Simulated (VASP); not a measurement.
# MnO2: single point with PBEsol

Crystal: MnO2.

```
CELL_PARAMETERS angstrom
1.42843 0.82471 4.58393
-1.42843 0.82471 4.58393
0.00000 -1.64941 4.58393
ATOMIC_POSITIONS crystal
Mn 0.00000 0.00000 0.00000
O 0.73564 0.73564 0.73564
O 0.26436 0.26436 0.26436
```

```yaml
Program: VASP 6.6.1
Task: single point
Functional: PBEsol
Potentials_or_basis: VASP PAW PBE potentials, release 64 (Mn_pv, O)
Cutoff: 600 eV
k_mesh: 11 × 11 × 11
Occupations: fermi-dirac, width 0.05 eV
Spin: no spin polarisation
```

```json
{"Pressure": "-11.3 GPa", "Largest force": "0.485 eV/Å", "Band gap on the k mesh": "zero (an odd number of electrons rules out a gap without spin polarisation)"}
```

Forces in eV/Å, atoms in the order of the input:
```
Mn   0.000  0.000  0.000
O    0.000  0.000 -0.485
O    0.000  0.000  0.485
```

Stress tensor (GPa, compression positive):
```
-14.85   0.00   0.00
  0.00 -14.85   0.00
  0.00   0.00  -4.19
```

Levels at points of the mesh, in eV from the Fermi level:
| k point | band 11 | band 12 | band 13 | band 14 | band 15 | band 16 |
| --- | --- | --- | --- | --- | --- | --- |
| (0.00, 0.00, 0.00) | -1.56 | -0.86 | -0.86 | 0.89 | 3.32 | 3.32 |

It took 3.2 min on 1 thread of Intel(R) Xeon(R) Platinum 8488C (Sapphire Rapids), with other jobs on the host, peak memory 0.3 GiB.

Caveat: the cell stands under tension; the PAW data sets were made with another functional, which shifts forces and pressure a little; an odd number of electrons without spin polarisation forces a metal; a magnetic or distorted state may lie lower; the run has no spin polarisation; semilocal functionals often make such compounds metallic where correlation or magnetic order opens a gap, which also shifts bond lengths. With open d or f shells a metallic result of PBEsol can be an artefact of self-interaction; +U or a hybrid may open a gap.
